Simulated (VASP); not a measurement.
A run of VASP 6.6.1 is set up as follows.

INCAR

```
ALGO = Normal
EDIFF = 1E-6
ENCUT = 500
GGA = PS
GGA_COMPAT = F
ISIF = 2
ISMEAR = 0
LASPH = T
LCHARG = F
LMAXMIX = 6
LREAL = F
LWAVE = F
NBANDS = 15
NELM = 200
PREC = Accurate
SIGMA = 0.05
```

Contents of KPOINTS:

```
k-points
0
Gamma
  6 6 6
```

Contents of POSCAR:

```
AcP
1.0
    0.0000000000      3.1769539435      3.1769539435
    3.1769539435      0.0000000000      3.1769539435
    3.1769539435      3.1769539435      0.0000000000
Ac P
1 1
Direct
    0.5000000000      0.5000000000      0.5000000000
    0.0000000000      0.0000000000      0.0000000000
```

Potentials or basis: VASP PAW PBE potentials, release 64 (Ac, P).

The run is started by

```console
$ cat potpaw_PBE.64/Ac/POTCAR potpaw_PBE.64/P/POTCAR > POTCAR
$ mpirun -np 1 vasp_std > vasp.out
```

Predict the band gap on the k mesh.

0.03 eV (least direct gap 0.19 eV).

What does it give for the pressure?

-3.9 GPa.

Caveat: the cell stands under tension; the PAW data sets were made with another functional, which shifts forces and pressure a little; spin-orbit coupling is left out, which moves the levels of the heavy elements. A k mesh can miss the band edges.

Cost: the PBEsol single point behind this (2 atoms in its input) took 15 s of wall time on one MPI rank of Intel Xeon Platinum 8488C (Sapphire Rapids). The host was shared, so the time is rough.
